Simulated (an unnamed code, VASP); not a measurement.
One calculation of InP, two programs

Contents of INCAR:

```
SYSTEM = InP
ALGO     = Normal         ! electronic algorithm
EDIFF    = 1E-6           ! SCF threshold, eV
ENCUT    = 520            ! plane-wave cutoff, eV
GGA      = CA             ! functional
ISIF     = 2              ! what is computed and relaxed
ISMEAR   = 0              ! smearing method
LASPH    = .True.         ! aspherical terms in the spheres
LCHARG   = .False.        ! write CHGCAR
LREAL    = .False.        ! projectors in reciprocal space
LWAVE    = .False.        ! write WAVECAR
NBANDS   = 16             ! bands
NELM     = 100            ! most SCF steps
PREC     = Accurate       ! precision mode
SIGMA    = 0.05           ! smearing width, eV
```

KPOINTS

```
k-points
0
Gamma
  12 12 12
  0 0 0
```

POSCAR

```
InP
1.0
    0.0000000000      3.2597854405      2.7173936649
    2.7173936649      0.0000000000      2.7173936649
    2.7173936649      3.2597854405      0.0000000000
In P
1 1
Direct
    0.0000000000      0.0000000000      0.0000000000
    0.7500000000      0.7500000000      0.7500000000
```

Input for the unnamed code:

```yaml
crystal:
  lattice:
    - [0.0, 3.2597854405, 2.7173936649]
    - [2.7173936649, 0.0, 2.7173936649]
    - [2.7173936649, 3.2597854405, 0.0]
  atoms:
    - { symbol: In, position: [0.0, 0.0, 0.0] }
    - { symbol: P, position: [0.75, 0.75, 0.75] }
basis:
  ecutwfc: 420
kpoints:
  mp_grid: { grid: [12, 12, 12] }
hamiltonian:
  xc: lda
  pseudopotentials: { kind: paw, paw: { folder: soft_1 } }
scf:
  occupations: { method: gaussian, width: 0.05 }
output:
  forces: true
  stress: true
  eigenvalues: true
```

Alike in both runs: task single point; functional LDA; k mesh 12 × 12 × 12; occupations gaussian, width 0.05 eV; no spin polarisation.

```csv
,VASP,unnamed code
version,VASP 6.6.1,unnamed code
potentials or method,"VASP PAW LDA potentials, release 64 (In_d, P), cutoff 520 eV","scalar-relativistic, plane waves, PAW"
valence electrons in the cell,18,18
```

```csv
,VASP,unnamed code,unnamed code less VASP
gap on the k mesh at the Fermi level (eV),0.15,0.12,-0.032
least direct gap on the mesh (eV),0.15,0.12,-0.032
pressure (GPa),1.3,1.2,-0.01
"traceless stress, the component that is largest in VASP (GPa)",-7.32,-7.33,-0.003
```

LDA's correlation is that of Perdew and Zunger in VASP and of Perdew and Wang (1992) in the unnamed code.

Time and hardware:

|  | unnamed code | VASP |
| --- | --- | --- |
| wall time | 7.8 s | not given |
| run on | 1 thread | 1 core |
| processor | Intel Xeon 6975P-C (Granite Rapids) | Intel Xeon 6975P-C (Granite Rapids) |
| launch command | `dft run input.yaml --threads 1 --pin off --max-ram 2048MiB --backend cpu --events-out ev --progress --plain --runs-dir out` | `mpirun -np 1 vasp_std > vasp.out` |

Each run was timed once on a shared host, so it is rough. A time includes anything else that the run computed. The unnamed code was a development build.
